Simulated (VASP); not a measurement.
# P (Fd-3m) in VASP: a series of runs

P is run at these levels: PBE; tasks: electric field gradients.

Program: VASP 6.6.1. These are calculated values, not measurements. Logs are shortened: lines on timing, memory, paths and dates and some standing lists are left out, and cuts for length are marked.

## 1. The cell of the first run

It takes space group Fd-3m (No. 227, cubic). The conventional cell has a = 5.517 Å, b = 5.517 Å, c = 5.517 Å, α = 90.00°, β = 90.00°, γ = 90.00°. Within 3.2 Å of P (site symmetry -43m) lie 4 P at 2.39 Å.

This isn't the form of P at room conditions, which is orthorhombic.

## 2. Electric field gradients, PBE (20.99 Å³/atom)

Input file INCAR:

```
ALGO = Normal ; EDIFF = 1E-8
ENCUT = 520 ; GGA = PE
ISIF = 2 ; ISMEAR = -1
LASPH = True ; LCHARG = False
LEFG = True ; LREAL = False
LWAVE = False ; NBANDS = 12
NELM = 100 ; PREC = Accurate
SIGMA = 0.08
```

Input file KPOINTS:

```
k-points
0
Gamma
  11 11 11
```

Input file POSCAR:

```
P
1.0
    0.0000000000      2.7582992042      2.7582992042
    2.7582992042      0.0000000000      2.7582992042
    2.7582992042      2.7582992042      0.0000000000
P
2
Direct
    0.0000000000      0.0000000000      0.0000000000
    0.2500000000      0.2500000000      0.2500000000
```

Potentials or basis: VASP PAW PBE potentials, release 64 (P).

Started as:

```console
$ cat potpaw_PBE.64/P/POTCAR > POTCAR
$ mpirun -np 1 vasp_std > vasp.out
```

OUTCAR:

```text
EDIFF = 1E-8
   ENCUT = 520
   GGA = PE
   ISIF = 2
   ISMEAR = -1
   LASPH = True
   LREAL = False
   NELM = 100
   PREC = Accurate

 ion  position               nearest neighbor table
   1  0.000  0.000  0.000-   2 2.39   2 2.39   2 2.39   2 2.39
   2  0.250  0.250  0.250-   1 2.39   1 2.39   1 2.39   1 2.39

  LATTYP: Found a face centered cubic cell.
 ALAT       =     5.5165984084

  Lattice vectors:

 A1 = (   0.0000000000,   2.7582992042,   2.7582992042)
 A2 = (   2.7582992042,   0.0000000000,   2.7582992042)
 A3 = (   2.7582992042,   2.7582992042,   0.0000000000)

Analysis of symmetry for initial positions (statically):
=====================================================================
 Subroutine PRICEL returns:
 Original cell was already a primitive cell.

 Routine SETGRP: Setting up the symmetry group for a
 face centered cubic supercell.

 Subroutine GETGRP returns: Found 48 space group operations
 (whereof 24 operations were pure point group operations)
 out of a pool of 48 trial point group operations.

The static configuration has the point symmetry T_d .
 The point group associated with its full space group is O_h .

Analysis of symmetry for dynamics (positions and initial velocities):
=====================================================================
 Subroutine PRICEL returns:
 Original cell was already a primitive cell.

 Routine SETGRP: Setting up the symmetry group for a
 face centered cubic supercell.

 Subroutine GETGRP returns: Found 48 space group operations
 (whereof 24 operations were pure point group operations)
 out of a pool of 48 trial point group operations.

The dynamic configuration has the point symmetry T_d .
 The point group associated with its full space group is O_h .

 Subroutine INISYM returns: Found 48 space group operations
 (whereof 24 operations are pure point group operations),
 and found     1 'primitive' translations

----------------------------------------------------------------------------------------

                                     Primitive cell

  volume of cell :      41.9715

  direct lattice vectors                    reciprocal lattice vectors
     0.000000000  2.758299204  2.758299204    -0.181271125  0.181271125  0.181271125
[... 136 lines left out ...]
 val. band max:        5.6125074011   @ k =   0.2727   0.1818   0.0000
 cond. band min:       5.6732127327   @ k =   0.1818   0.0909   0.0000
 fundamental gap:      0.0607053316
 Fermi energy:         5.6587437096

 k-point     1 :       0.0000    0.0000    0.0000
  band No.  band energies     occupation
      1      -9.1162      2.00000
      2       2.1183      2.00000
      3       2.7301      2.00000
      4       2.7301      2.00000
      5       2.7301      2.00000
      6       5.8276      0.21600
      7       5.8276      0.21600
      8       5.8276      0.21600
      9      11.6805      0.00000
     10      12.5659      0.00000
     11      12.5659      0.00000
     12      15.8975      0.00000
[... 331 lines left out ...]
 k-point    24 :      -0.1818    0.1818    0.0000
  band No.  band energies     occupation
      1      -8.1731      2.00000
      2      -2.1119      2.00000
      3       0.7489      2.00000
      4       2.1372      2.00000
      5       4.8523      1.99992
      6       6.8748      0.00000
      7       6.9989      0.00000
      8       8.2275      0.00000
      9      11.1722      0.00000
     10      13.1966      0.00000
     11      13.8519      0.00000
     12      16.3658      0.00000

 [... further k-points ...]

------------------------ aborting loop because EDIFF is reached ----------------------------------------

  FORCE on cell =-STRESS in cart. coord.  units (eV):
  Direction    XX          YY          ZZ          XY          YZ          ZX
  --------------------------------------------------------------------------------------
  -------------------------------------------------------------------------------------
  Total       -0.2394472     -0.2394472     -0.2394472      0.0000000     -0.0000000      0.0000000
  in kB       -9.1404218     -9.1404218     -9.1404218      0.0000000     -0.0000000      0.0000000
  external PRESSURE =      -9.1404218 kB  Pullay stress =       0.0000000 kB

 VOLUME and BASIS-vectors are now :
 -----------------------------------------------------------------------------
  energy-cutoff  :      520.00
  volume of cell :       41.97
      direct lattice vectors                 reciprocal lattice vectors
     0.000000000  2.758299204  2.758299204    -0.181271125  0.181271125  0.181271125
     2.758299204  0.000000000  2.758299204     0.181271125 -0.181271125  0.181271125
     2.758299204  2.758299204  0.000000000     0.181271125  0.181271125 -0.181271125

 POSITION                                       TOTAL-FORCE (eV/Angst)
 -----------------------------------------------------------------------------------
      0.00000      0.00000      0.00000        -0.000000     -0.000000     -0.000000
      1.37915      1.37915      1.37915         0.000000      0.000000      0.000000
 -----------------------------------------------------------------------------------
    total drift:                                0.000000     -0.000000     -0.000000

  FREE ENERGIE OF THE ION-ELECTRON SYSTEM (eV)
  ---------------------------------------------------
  free  energy   TOTEN  =        -9.6657148077 eV

  energy  without entropy=       -9.6442227357  energy(sigma->0) =       -9.65496877

 Electric field gradients (V/A^2)
---------------------------------------------------------------------
 ion       V_xx      V_yy      V_zz      V_xy      V_xz      V_yz
---------------------------------------------------------------------
   1       0.000     0.000    -0.000    -0.000    -0.000    -0.000
   2       0.000     0.000    -0.000    -0.000    -0.000    -0.000
---------------------------------------------------------------------

 Electric field gradients after diagonalization (V/A^2)
 (convention: |V_zz| > |V_xx| > |V_yy|)
----------------------------------------------------------------------
 ion       V_xx      V_yy      V_zz     asymmetry (V_yy - V_xx)/ V_zz
----------------------------------------------------------------------
   1       0.000     0.000    -0.001       0.000
   2       0.000     0.000    -0.001       0.000
----------------------------------------------------------------------

           NMR quadrupolar parameters

 Cq : quadrupolar parameter    Cq=e*Q*V_zz/h
 eta: asymmetry parameters     (V_yy - V_xx)/ V_zz
 Q  : nuclear electric quadrupole moment in mb (millibarn)
----------------------------------------------------------------------
 ion       Cq(MHz)       eta       Q (mb)
----------------------------------------------------------------------
   1      -0.000       0.000       1.000
   2      -0.000       0.000       1.000
----------------------------------------------------------------------
```

OSZICAR:

```text
N       E                     dE             d eps       ncg     rms          rms(c)
DAV:   1     0.196436271694E+02    0.19644E+02   -0.41675E+03  1344   0.675E+02
DAV:   2    -0.840899562933E+01   -0.28053E+02   -0.26775E+02  1784   0.108E+02
DAV:   3    -0.970648196199E+01   -0.12975E+01   -0.12834E+01  1724   0.213E+01
DAV:   4    -0.971843574948E+01   -0.11954E-01   -0.11950E-01  1632   0.252E+00
DAV:   5    -0.971859445416E+01   -0.15870E-03   -0.15870E-03  1792   0.280E-01    0.715E+00
DAV:   6    -0.968398937977E+01    0.34605E-01   -0.12104E-02  1620   0.558E-01    0.426E+00
DAV:   7    -0.966568674950E+01    0.18303E-01   -0.24514E-02  1636   0.831E-01    0.785E-02
DAV:   8    -0.966570233844E+01   -0.15589E-04   -0.15042E-03  1564   0.230E-01    0.305E-02
DAV:   9    -0.966571073973E+01   -0.84013E-05   -0.30944E-05  1708   0.378E-02    0.182E-02
DAV:  10    -0.966571493583E+01   -0.41961E-05   -0.41017E-06  1576   0.125E-02    0.348E-03
DAV:  11    -0.966571484858E+01    0.87253E-07   -0.39718E-07  1672   0.373E-03    0.945E-04
DAV:  12    -0.966571483266E+01    0.15919E-07   -0.37168E-08  1596   0.127E-03    0.408E-04
DAV:  13    -0.966571480817E+01    0.24492E-07   -0.35504E-09  1160   0.360E-04    0.520E-05
DAV:  14    -0.966571480769E+01    0.47862E-09   -0.30720E-10   844   0.121E-04
   1 F= -.96657148E+01 E0= -.96549688E+01  d E =-.214921E-01
```

stdout:

```text
POSCAR found type information on POSCAR P
 POSCAR found :  1 types and       2 ions
 scaLAPACK will be used
 LDA part: xc-table for (Slater+PW92), standard interpolation
 POSCAR, INCAR and KPOINTS ok, starting setup
 FFT: planning ... GRIDC
 FFT: planning ... GRID_SOFT
 FFT: planning ... GRID
 WAVECAR not read
 entering main loop
ion   1

ion   2
```

It took 26 s on 1 thread of AMD EPYC 7R13 (Zen 3), shared host; peak memory 0.13 GiB.

Results:

```
Free energy                             : -9.6657 eV
Pressure                                : -0.9 GPa
Band gap on the k mesh                  : zero (bands 5 and 6 overlap by 1.67 eV)
Largest electric field gradient by atom : under 0.05 V/Å² on every atom
```

## 3. Electric field gradients, PBE (21.81 Å³/atom)

This run uses another cell than the first one, of 21.81 Å³/atom.

Input file INCAR:

```
PREC = Accurate
ENCUT = 520
EDIFF = 1E-8
ISMEAR = -1
SIGMA = 0.08
LREAL = F
LASPH = T
NELM = 80
ALGO = Normal
ISIF = 2
LWAVE = F
LCHARG = F
GGA = PE
LEFG = T
NBANDS = 12
```

Input file KPOINTS:

```
regular mesh
0
Gamma
  11 11 11
```

Input file POSCAR:

```
P
1.0
    0.0000000000      2.7938940876      2.7938940876
    2.7938940876      0.0000000000      2.7938940876
    2.7938940876      2.7938940876      0.0000000000
P
2
Direct
    0.0000000000      0.0000000000      0.0000000000
    0.2500000000      0.2500000000      0.2500000000
```

Potentials or basis: VASP PAW PBE potentials, release 64 (P).

Started as:

```console
$ cat potpaw_PBE.64/P/POTCAR > POTCAR
$ mpirun -np 1 vasp_std > vasp.out
```

OUTCAR:

```text
PREC = Accurate
   ENCUT = 520
   EDIFF = 1E-8
   ISMEAR = -1
   LREAL = F
   LASPH = T
   NELM = 80
   ISIF = 2
   GGA = PE

 ion  position               nearest neighbor table
   1  0.000  0.000  0.000-   2 2.42   2 2.42   2 2.42   2 2.42
   2  0.250  0.250  0.250-   1 2.42   1 2.42   1 2.42   1 2.42

  LATTYP: Found a face centered cubic cell.
 ALAT       =     5.5877881752

  Lattice vectors:

 A1 = (   0.0000000000,   2.7938940876,   2.7938940876)
 A2 = (   2.7938940876,   0.0000000000,   2.7938940876)
 A3 = (   2.7938940876,   2.7938940876,   0.0000000000)

Analysis of symmetry for initial positions (statically):
=====================================================================
 Subroutine PRICEL returns:
 Original cell was already a primitive cell.

 Routine SETGRP: Setting up the symmetry group for a
 face centered cubic supercell.

 Subroutine GETGRP returns: Found 48 space group operations
 (whereof 24 operations were pure point group operations)
 out of a pool of 48 trial point group operations.

The static configuration has the point symmetry T_d .
 The point group associated with its full space group is O_h .

Analysis of symmetry for dynamics (positions and initial velocities):
=====================================================================
 Subroutine PRICEL returns:
 Original cell was already a primitive cell.

 Routine SETGRP: Setting up the symmetry group for a
 face centered cubic supercell.

 Subroutine GETGRP returns: Found 48 space group operations
 (whereof 24 operations were pure point group operations)
 out of a pool of 48 trial point group operations.

The dynamic configuration has the point symmetry T_d .
 The point group associated with its full space group is O_h .

 Subroutine INISYM returns: Found 48 space group operations
 (whereof 24 operations are pure point group operations),
 and found     1 'primitive' translations

----------------------------------------------------------------------------------------

                                     Primitive cell

  volume of cell :      43.6174

  direct lattice vectors                    reciprocal lattice vectors
     0.000000000  2.793894088  2.793894088    -0.178961687  0.178961687  0.178961687
     2.793894088  0.000000000  2.793894088     0.178961687 -0.178961687  0.178961687
     2.793894088  2.793894088  0.000000000     0.178961687  0.178961687 -0.178961687

  length of vectors
     3.951162911  3.951162911  3.951162911     0.309970735  0.309970735  0.309970735

  position of ions in fractional coordinates (direct lattice)
     0.000000000  0.000000000  0.000000000
     0.250000000  0.250000000  0.250000000

  ion indices of the primitive-cell ions
   primitive index   ion index
                 1           1
                 2           2

----------------------------------------------------------------------------------------

 KPOINTS: regular mesh

[... 83 lines left out ...]
   EFERMI_NEDOS =   21; number of points for ismear=-14 and -15
   IALGO  =     38    algorithm
   IMIX   =      4    mixing-type and parameters
     AMIX     =   0.40;   BMIX     =  1.00
     AMIX_MAG =   1.60;   BMIX_MAG =  1.00
  volume/ion in A,a.u.               =      21.81       147.17
  Fermi-wavevector in a.u.,A,eV,Ry     =   1.001970  1.893450 13.659497  1.003945
  Thomas-Fermi vector in A             =   2.134427
   LORBIT       =      0    0 simple, 1 ext, 2 COOP (PROOUT), +10 PAW based schemes
   GGA     = PE    functional components
   LHFCALC =     F    Hartree Fock is set to
   AEXX    =    0.0000 exact exchange contribution
   IVDW    =     0    specifies the selected vdW correction
   LEPSILON=     F    determine dielectric tensor
   LRPA    =     F    only Hartree local field effects (RPA)
 non-spin polarized calculation
  energy-cutoff  :      520.00
  volume of cell :       43.62
 maximum number of plane-waves:      1211
 NGX is ok and might be reduce to    30
   NGX = 15   NGY = 15   NGZ = 15

 number of electron      10.0000002 magnetization

 Free energy of the ion-electron system (eV)
  ---------------------------------------------------
  ext. energy  EPLUGINS =         0.00000000
  ---------------------------------------------------
  free energy    TOTEN  =        -9.64881001 eV

  energy without entropy =       -9.62727084  energy(sigma->0) =       -9.63804043

 E-fermi :   5.2310     XC(G=0):  -9.2788

 val. band max:        5.1141471235   @ k =  -0.2727   0.3636   0.0909
 cond. band min:       5.2450935786   @ k =   0.3636   0.2727   0.0909
 fundamental gap:      0.1309464550
 Fermi energy:         5.2309953171

 k-point     1 :       0.0000    0.0000    0.0000
  band No.  band energies     occupation
      1      -9.2125      2.00000
      2       1.4202      2.00000
      3       2.4296      2.00000
      4       2.4296      2.00000
      5       2.4296      2.00000
      6       5.4664      0.10019
      7       5.4664      0.10019
      8       5.4664      0.10019
      9      11.2009      0.00000
     10      12.2098      0.00000
     11      12.2098      0.00000
     12      15.4228      0.00000
[... 331 lines left out ...]
 k-point    24 :      -0.1818    0.1818    0.0000
  band No.  band energies     occupation
      1      -8.3056      2.00000
      2      -2.4575      2.00000
      3       0.5304      2.00000
      4       1.8559      2.00000
      5       4.3561      1.99996
      6       6.4763      0.00000
      7       6.5827      0.00000
      8       7.7619      0.00000
      9      10.8565      0.00000
     10      12.7443      0.00000
     11      13.3077      0.00000
     12      15.8925      0.00000

 [... further k-points ...]

------------------------ aborting loop because EDIFF is reached ----------------------------------------

  FORCE on cell =-STRESS in cart. coord.  units (eV):
  Direction    XX          YY          ZZ          XY          YZ          ZX
  --------------------------------------------------------------------------------------
  -------------------------------------------------------------------------------------
  Total       -0.6523369     -0.6523369     -0.6523369     -0.0000000      0.0000000      0.0000000
  in kB      -23.9619794    -23.9619794    -23.9619794     -0.0000000      0.0000000      0.0000000
  external PRESSURE =     -23.9619794 kB  Pullay stress =       0.0000000 kB

 VOLUME and BASIS-vectors are now :
 -----------------------------------------------------------------------------
  energy-cutoff  :      520.00
  volume of cell :       43.62
      direct lattice vectors                 reciprocal lattice vectors
     0.000000000  2.793894088  2.793894088    -0.178961687  0.178961687  0.178961687
     2.793894088  0.000000000  2.793894088     0.178961687 -0.178961687  0.178961687
     2.793894088  2.793894088  0.000000000     0.178961687  0.178961687 -0.178961687

 POSITION                                       TOTAL-FORCE (eV/Angst)
 -----------------------------------------------------------------------------------
      0.00000      0.00000      0.00000        -0.000000     -0.000000      0.000000
      1.39695      1.39695      1.39695         0.000000      0.000000     -0.000000
 -----------------------------------------------------------------------------------
    total drift:                                0.000000     -0.000000     -0.000000

  FREE ENERGIE OF THE ION-ELECTRON SYSTEM (eV)
  ---------------------------------------------------
  free  energy   TOTEN  =        -9.6488100126 eV

  energy  without entropy=       -9.6272708425  energy(sigma->0) =       -9.63804043

 Electric field gradients (V/A^2)
---------------------------------------------------------------------
 ion       V_xx      V_yy      V_zz      V_xy      V_xz      V_yz
---------------------------------------------------------------------
   1       0.000     0.000    -0.000    -0.000    -0.000    -0.000
   2       0.000     0.000    -0.000    -0.000    -0.000    -0.000
---------------------------------------------------------------------

 Electric field gradients after diagonalization (V/A^2)
 (convention: |V_zz| > |V_xx| > |V_yy|)
----------------------------------------------------------------------
 ion       V_xx      V_yy      V_zz     asymmetry (V_yy - V_xx)/ V_zz
----------------------------------------------------------------------
   1       0.000     0.000    -0.001       0.000
   2       0.000     0.000    -0.001       0.000
----------------------------------------------------------------------

           NMR quadrupolar parameters

 Cq : quadrupolar parameter    Cq=e*Q*V_zz/h
 eta: asymmetry parameters     (V_yy - V_xx)/ V_zz
 Q  : nuclear electric quadrupole moment in mb (millibarn)
----------------------------------------------------------------------
 ion       Cq(MHz)       eta       Q (mb)
----------------------------------------------------------------------
   1      -0.000       0.000       1.000
   2      -0.000       0.000       1.000
----------------------------------------------------------------------
```

Run time: 23 s. Hardware: 1 thread of AMD EPYC 7R13 (Zen 3), shared host; peak memory 0.14 GiB.

What came out:

| Quantity | Value |
| --- | --- |
| Free energy | -9.6488 eV |
| Pressure | -2.4 GPa |
| Band gap on the k mesh | zero (bands 5 and 6 overlap by 1.55 eV) |
| Largest electric field gradient by atom | under 0.05 V/Å² on every atom |

Levels at points of the mesh, in eV from the Fermi level:
| k point | band 1 | band 2 | band 3 | band 4 | band 5 | band 6 | band 7 | band 8 | band 9 | band 10 |
| --- | --- | --- | --- | --- | --- | --- | --- | --- | --- | --- |
| (0.00, 0.00, 0.00) | -14.44 | -3.81 | -2.80 | -2.80 | -2.80 | 0.24 | 0.24 | 0.24 | 5.97 | 6.98 |

The gap in the log of VASP goes by the Fermi energy; the results here count the filled bands.